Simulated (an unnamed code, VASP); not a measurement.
**One calculation of Al, two programs**

```
Al
1.0
     0.00000    1.99161    1.99161
     1.99161    0.00000    1.99161
     1.99161    1.99161    0.00000
Al
1
Direct
  0.00000 0.00000 0.00000
```

Alike in both runs: task single point; functional LDA; k mesh 14 × 14 × 14; occupations gaussian, width 0.01 eV; no spin polarisation.

```csv
,VASP,unnamed code
version,VASP 6.6.1,unnamed code
potentials or method,"VASP PAW LDA potentials, release 64 (Al), cutoff 520 eV","plane waves (420 eV) with PAW, scalar-relativistic"
valence electrons in the cell,3,3
```

The unnamed code gave:

- pressure (GPa): -0.2

Estimate VASP's values.

pressure (GPa): -0.1.

LDA's correlation is that of Perdew and Zunger in VASP and of Perdew and Wang (1992) in the unnamed code.

Time and hardware:

|  | VASP | unnamed code |
| --- | --- | --- |
| wall time | not given | 0.51 s |
| run on | 1 core | 2 threads |
| processor | AMD EPYC 7R13 | Arm Neoverse V1 |
| launch command | `mpirun -np 1 vasp_std > vasp.out` | `dft run input.yaml --threads 2 --pin off --max-ram 5120MiB --backend cpu --events-out ev --progress --plain --runs-dir out` |

Each run was timed once on a shared host, so it is rough. A run may also have computed things that aren't shown. The unnamed code was a development build.
